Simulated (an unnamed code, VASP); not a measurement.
This is a calculation of ZnSiP2 for the unnamed code.

The input input.yaml:

```yaml
crystal:
  lattice:
    - [-2.6867032364, 2.6867032364, 5.2300306318]
    - [2.6867032364, -2.6867032364, 5.2300306318]
    - [2.6867032364, 2.6867032364, -5.2300306318]
  atoms:
    - { symbol: Zn, position: [0.75, 0.25, 0.5] }
    - { symbol: Zn, position: [0.0, 0.0, 0.0] }
    - { symbol: P, position: [0.1423012, 0.625, 0.0173012] }
    - { symbol: P, position: [0.6076988, 0.125, 0.9826988] }
    - { symbol: P, position: [0.875, 0.8576988, 0.4826988] }
    - { symbol: P, position: [0.375, 0.3923012, 0.5173012] }
    - { symbol: Si, position: [0.25, 0.75, 0.5] }
    - { symbol: Si, position: [0.5, 0.5, 0.0] }
hamiltonian:
  xc: lda
  pseudopotentials: { kind: paw }
kpoints:
  mp_grid: { grid: [7, 7, 7] }
scf:
  occupations: { method: fermi_dirac, width: 0.05 }
output:
  forces: true
  stress: true
  eigenvalues: true
```

Potentials or basis: unnamed-code PAW.

Launch:

```sh
$ dft run input.yaml --threads 4 --pin off --max-ram 11264MiB --backend cpu --events-out ev --progress --plain --runs-dir out
```

Set up the same calculation for VASP 6.6.1. Potentials there: VASP PAW LDA potentials, release 64 (Zn, P, Si).

As run (the cutoff follows the program's own potentials):

The input INCAR:

```
  ALGO = Normal
  EDIFF = 1E-6
  ENCUT = 500
  GGA = CA
  GGA_COMPAT = F
  ISIF = 2
  ISMEAR = -1
  LASPH = T
  LCHARG = F
  LREAL = F
  LWAVE = F
  NBANDS = 36
  NELM = 120
  PREC = Accurate
  SIGMA = 0.05
```

The input KPOINTS:

```
k-points
0
Gamma
  7 7 7
```

File POSCAR:

```
ZnSiP2
1.0
   -2.6867032364      2.6867032364      5.2300306318
    2.6867032364     -2.6867032364      5.2300306318
    2.6867032364      2.6867032364     -5.2300306318
Zn P Si
2 4 2
Direct
    0.7500000000      0.2500000000      0.5000000000
    0.0000000000      0.0000000000      0.0000000000
    0.1423012000      0.6250000000      0.0173012000
    0.6076988000      0.1250000000      0.9826988000
    0.8750000000      0.8576988000      0.4826988000
    0.3750000000      0.3923012000      0.5173012000
    0.2500000000      0.7500000000      0.5000000000
    0.5000000000      0.5000000000      0.0000000000
```

Potentials or basis: VASP PAW LDA potentials, release 64 (Zn, P, Si).

Command:

```sh
$ cat potpaw_LDA.64/Zn/POTCAR potpaw_LDA.64/P/POTCAR potpaw_LDA.64/Si/POTCAR > POTCAR
$ mpirun -np 1 vasp_std > vasp.out
```

Both were run:

|  | VASP | unnamed code | unnamed code less VASP |
| --- | --- | --- | --- |
| gap on the k mesh at the Fermi level (eV) | 1.19 | 1.19 | 0.000 |
| least direct gap on the mesh (eV) | 1.19 | 1.19 | 0.000 |
| pressure (GPa) | -2.7 | -2.8 | -0.12 |
| traceless stress, the component that is largest in VASP (GPa) | 0.12 | 0.13 | +0.007 |
| rms of the force components (eV/Å) | 0.077 | 0.089 | +0.0118 |

LDA's correlation is that of Perdew and Zunger in VASP and of Perdew and Wang (1992) in the unnamed code. Atom by atom the forces differ by 0.012 eV/Å (rms over components).

Noted on the unnamed code's run: odd divisions of the mesh miss points on the zone boundary, where band edges often lie, so the gap on the mesh can be too wide.

Time and hardware:

- unnamed code: 6.5 s of wall time on 4 threads of an Intel Xeon Platinum 8375C (Ice Lake), started by `dft run input.yaml --threads 4 --pin off --max-ram 11264MiB --backend cpu --events-out ev --progress --plain --runs-dir out`.

Each time is that of a single run on a host shared with other jobs, which can slow it. A time includes anything else that the run computed. The unnamed code was a development build. These times show the scale of the cost.
